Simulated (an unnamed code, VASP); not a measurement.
## P: VASP beside the unnamed code

```
CELL_PARAMETERS angstrom
1.67299 -5.43349 0.00000
1.67299 5.43349 0.00000
0.00000 0.00000 4.42074
ATOMIC_POSITIONS crystal
P 0.09736 0.90264 0.08475
P 0.59736 0.40264 0.41525
P 0.90264 0.09736 0.91525
P 0.40264 0.59736 0.58475
```

Alike in both runs: functional r2SCAN; k mesh 4 × 4 × 4; occupations gaussian, width 0.1 eV; no spin polarisation.

The unnamed code relaxed the structure, and its values are those at the end. VASP's run is a single point on that final structure, the one shown.

|  | VASP | unnamed code |
| --- | --- | --- |
| version | VASP 6.6.1 | unnamed code |
| potentials or method | VASP PAW PBE potentials, release 64 (P) | scalar-relativistic, plane waves, PAW |
| plane-wave cutoff (eV) | 520 | 500 |
| valence electrons in the cell | 20 | 20 |

```tsv
	VASP	unnamed code	unnamed code less VASP
gap on the k mesh at the Fermi level (eV)	0.10	0.08	-0.023
least direct gap on the mesh (eV)	0.10	0.08	-0.023
pressure (GPa)	-0.5	0.1	+0.62
rms of the force components (eV/Å)	0.050	0.009	-0.0415
```

VASP's potentials were made for PBE, not for r2SCAN. The functional is the same, so the differences come from potentials, cutoffs and numerics.

The k mesh is coarse, so the values compare programs but aren't converged.
